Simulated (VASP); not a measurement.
Write the native input for VASP 6.6.1 that does the following.

| Quantity | Value |
| --- | --- |
| Task | single point |
| Functional | PBE |
| Potentials or basis | VASP PAW PBE potentials, release 64 (Cd, S) |
| Cutoff | 500 eV |
| k mesh | 12 × 12 × 12 |
| Occupations | gaussian, width 0.03 eV |
| Spin | no spin polarisation |
| Dipole correction | no |
| Further INCAR settings | ALGO = Normal; EDIFF = 1e-06; NBANDS = 16 |

The structure of CdS lies in POSCAR:

```
CdS
1.0
    0.0000000000      2.6067494651      2.6067494651
    2.6067494651      0.0000000000      2.6067494651
    2.6067494651      2.6067494651      0.0000000000
Cd S
1 1
Direct
    0.0000000000      0.0000000000      0.0000000000
    0.5000000000      0.5000000000      0.5000000000
```

These files were run (other wordings do the same):

INCAR

```
PREC = Accurate
ENCUT = 500
EDIFF = 1E-6
ISMEAR = 0
SIGMA = 0.03
LREAL = F
LASPH = T
NELM = 120
ALGO = Normal
ISIF = 2
LWAVE = F
LCHARG = F
GGA = PE
NBANDS = 16
GGA_COMPAT = F
```

KPOINTS

```
Automatic mesh
0
Gamma
  12 12 12
```

Potentials or basis: VASP PAW PBE potentials, release 64 (Cd, S).

Launch:

```sh
$ cat potpaw_PBE.64/Cd/POTCAR potpaw_PBE.64/S/POTCAR > POTCAR
$ mpirun -np 1 vasp_std > vasp.out
```

It gave:

```yaml
Pressure: 17.3 GPa
Band_gap_on_the_k_mesh: 0.20 eV (least direct gap 2.73 eV)
```

Caveat: the cell stands under pressure; semilocal functionals underestimate gaps, and a narrow one can read as zero.

Run time: 32 s on 1 thread of Intel(R) Xeon(R) Platinum 8259CL CPU @ 2.50GHz (Skylake/Cascade Lake) (shared host), peak memory 0.17 GiB.
